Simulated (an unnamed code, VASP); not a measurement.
One calculation of Be2Ag2BAs, two programs

```xyz
6
Lattice="3.8669 0.0000 0.0000 0.0000 3.8669 0.0000 0.0000 0.0000 5.0932" Properties=species:S:1:pos:R:3 pbc="T T T"
Be    0.0000    1.9334    2.5466
Be    1.9334    0.0000    2.5466
Ag    1.9334    1.9334    1.1409
Ag    1.9334    1.9334    3.9523
B     0.0000    0.0000    0.0000
As    0.0000    0.0000    2.5466
```

Change from the starting cell: species swapped into the CeCr2Si2C type (P4/mmm, No. 123).

Alike in both runs: task relaxation of cell and atoms; functional PBE; k mesh 4 × 4 × 4; occupations gaussian, width 0.1 eV; no spin polarisation.

|  | VASP | unnamed code |
| --- | --- | --- |
| version | VASP 6.6.1 | unnamed code |
| potentials or method | VASP PAW PBE potentials, release 64 (Be, Ag, B, As), cutoff 600 eV | scalar-relativistic, plane waves, PAW |
| valence electrons in the cell | 34 | 60 |

The unnamed code gave:

| Quantity | Value |
| --- | --- |
| gap on the k mesh at the Fermi level, each at its own relaxed structure (eV) | none |
| relaxed volume (Å³/atom) | 16.66 |
| relaxed cell length with the largest relative difference (Å) | 4.408 |

Task: Estimate VASP's values.

Result: gap on the k mesh at the Fermi level, each at its own relaxed structure (eV): none; relaxed volume (Å³/atom): 16.69; relaxed cell length with the largest relative difference (Å): 4.414.

A gap of «none» marks a metal or a gap that the smearing closes. VASP's potentials hold 34 valence electrons a cell and the unnamed code's 60, so a difference there can come from the potentials and not from the codes.

The k mesh is coarse, so the values compare programs but aren't converged. Noted on VASP's run: the volume moved by over 15 %.

Cost of the runs:

|  | VASP | unnamed code |
| --- | --- | --- |
| wall time | not given | 31 s |
| run on | 1 core | 1 thread |
| processor | Intel Xeon Platinum 8488C (Sapphire Rapids) | Arm Neoverse V2 |
| launch command | `mpirun -np 1 vasp_std > vasp.out` | `dft run input.yaml --threads 1 --pin off --max-ram 2048MiB --backend cpu --events-out ev --progress --plain --runs-dir out` |

Each time is that of a single run on a shared host, so it is rough. The unnamed code's time covers its whole relaxation, of 10 steps. The unnamed code was a development build.
